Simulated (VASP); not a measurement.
Write the native input for VASP 6.6.1 that does the following.

* Task: single point
* Functional: PBE
* Dispersion: D3(BJ)
* Potentials or basis: VASP PAW PBE potentials, release 64 (Al, As)
* Cutoff: 400 eV
* k mesh: 9 × 9 × 1
* Occupations: gaussian, width 0.05 eV
* Spin: no spin polarisation
* Dipole correction: yes
* Further INCAR settings: ALGO = Normal; EDIFF = 1e-06; NBANDS = 16; NELMDL = -8

The structure of AlAs lies in POSCAR:

```
AlAs
1.0
    4.0381638196      0.0000000000      0.0000000000
   -2.0190819098      3.4971524524      0.0000000000
    0.0000000000      0.0000000000     18.4172774201
Al As
2 2
Direct
    0.3333333333      0.6666666667      0.2692384220
    1.3333333333     -0.3333333333      0.5694260439
    0.6666666667      0.3333333333      0.2443357885
    1.0000000000      0.0000000000      0.5445234103
```

This cell differs from its parent crystal: layers slid over each other.

The input as run:

INCAR

```
ALGO     = Normal         # electronic algorithm
DIPOL    = 0.5 0.5 0.407
EDIFF    = 1E-6           # SCF threshold, eV
ENCUT    = 400            # plane-wave cutoff, eV
GGA      = PE             # functional
GGA_COMPAT= F            
IDIPOL   = 3            
ISIF     = 2              # what is computed and relaxed
ISMEAR   = 0              # smearing method
IVDW     = 12             # dispersion correction
LASPH    = T              # aspherical terms in the spheres
LCHARG   = F              # write CHGCAR
LDIPOL   = T            
LREAL    = F              # projectors in reciprocal space
LWAVE    = F              # write WAVECAR
NBANDS   = 16             # bands
NELM     = 120            # most SCF steps
NELMDL   = -8           
PREC     = Accurate       # precision mode
SIGMA    = 0.05           # smearing width, eV
```

KPOINTS

```
k-points
0
Gamma
  9 9 1
```

Potentials or basis: VASP PAW PBE potentials, release 64 (Al, As).

Command:

```console
$ cat potpaw_PBE.64/Al/POTCAR potpaw_PBE.64/As/POTCAR > POTCAR
$ mpirun -np 1 vasp_std > vasp.out
```

It gave:

```
Largest force              : 0.045 eV/Å
Band gap on the k mesh     : 0.98 eV (least direct gap 1.32 eV)
Dispersion energy per atom : -0.150 eV
```

Caveat: the cell differs from its parent crystal (layers slid over each other).

Run time: 57 s on 1 thread of Intel Xeon 8481C, on a shared host, peak memory 0.3 GiB.
